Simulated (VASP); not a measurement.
Set up this calculation in VASP 6.6.1, as the native input.

* Task: single point
* Functional: PBE
* Potentials or basis: VASP PAW PBE potentials, release 64 (Li_sv, Zr_sv, O)
* Cutoff: 750 eV
* k mesh: 4 × 4 × 1
* Occupations: gaussian, width 0.15 eV
* Spin: no spin polarisation
* Dipole correction: no
* Further INCAR settings: ALGO = Normal; EDIFF = 1e-06; NBANDS = 56

The structure of Li4ZrO3 lies in POSCAR:

```
Li4ZrO3
1.0
    3.2079202254      0.0000000000      0.0000000000
   -1.6039601127      2.7781404085      0.0000000000
    0.0000000000      0.0000000000     22.1660761281
Li Zr O
8 2 6
Direct
    0.0000000000      0.0000000000      0.2681995368
    0.3333333333      0.6666666667      0.1733040210
    0.0000000000      0.0000000000      0.7318004632
    0.6666666667      0.3333333333      0.8266959790
    0.3333333333      0.6666666667      0.4692420397
    0.6666666667      0.3333333333      0.5307579603
    0.0000000000      0.0000000000      0.5925790355
    0.0000000000      0.0000000000      0.4074209645
    0.6666666667      0.3333333333      0.0580636760
    0.3333333333      0.6666666667      0.9419363240
    0.0000000000      0.0000000000      0.1113770417
    0.3333333333      0.6666666667      0.2516973798
    0.0000000000      0.0000000000      0.8886229583
    0.6666666667      0.3333333333      0.7483026202
    0.6666666667      0.3333333333      0.4391449416
    0.3333333333      0.6666666667      0.5608550584
```

One way to write it, as run:

INCAR

```
SYSTEM = Li4ZrO3
ALGO = Normal ; EDIFF = 1E-6
ENCUT = 750 ; GGA = PE
GGA_COMPAT = .False. ; ISIF = 2
ISMEAR = 0 ; LASPH = .True.
LCHARG = .True. ; LELF = .True.
LREAL = .False. ; LVHAR = .True.
LWAVE = .False. ; NBANDS = 56
NELM = 120 ; PREC = Accurate
SIGMA = 0.15
```

KPOINTS

```
k-points
0
Gamma
  4 4 1
  0 0 0
```

Potentials or basis: VASP PAW PBE potentials, release 64 (Li_sv, Zr_sv, O).

Run with:

```console
$ cat potpaw_PBE.64/Li_sv/POTCAR potpaw_PBE.64/Zr_sv/POTCAR potpaw_PBE.64/O/POTCAR > POTCAR
$ mpirun -np 1 vasp_std > vasp.out
```

Results of the run:

| Property | Result |
| --- | --- |
| Pressure | 0.2 GPa |
| Largest force | 0.103 eV/Å |
| Band gap on the k mesh | zero (bands 42 and 43 overlap by 0.40 eV) |

Caveat: the k points lie up to 0.57 Å⁻¹ apart.

Run time: 6.7 min on 1 thread of Intel Xeon 8481C (shared host), peak memory 0.46 GiB.
